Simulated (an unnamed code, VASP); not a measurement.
# Two plane-wave programs on Hg

```
CELL_PARAMETERS angstrom
1.77243 1.02331 2.19548
-1.77243 1.02331 2.19548
0.00000 -2.04663 2.19548
ATOMIC_POSITIONS crystal
Hg 0.00000 0.00000 0.00000
```

Alike in both runs: task single point; functional PBEsol; k mesh 18 × 18 × 18; occupations fermi-dirac, width 0.1 eV; no spin polarisation.

```csv
,VASP,unnamed code
version,VASP 6.6.1,unnamed code
potentials or method,"VASP PAW PBE potentials, release 64 (Hg)","plane waves (420 eV) with PAW, scalar-relativistic"
plane-wave cutoff (eV),520,420
valence electrons in the cell,12,20
```

VASP gave:

* pressure (GPa): 0.4
* traceless stress, the component that is largest in VASP (GPa): 0.00

Q: Which values does the unnamed code return?

A: Pressure (GPa): 0.0; traceless stress, the component that is largest in VASP (GPa): -0.18.

VASP's potentials were made for PBE, not for PBEsol, and the unnamed code warns of the same on its side. With one functional, cell and mesh, what is left measures potentials, basis and numerics. VASP's potentials hold 12 valence electrons a cell and the unnamed code's 20, so a difference there can come from the potentials and not from the codes.

Spin-orbit coupling is off throughout.
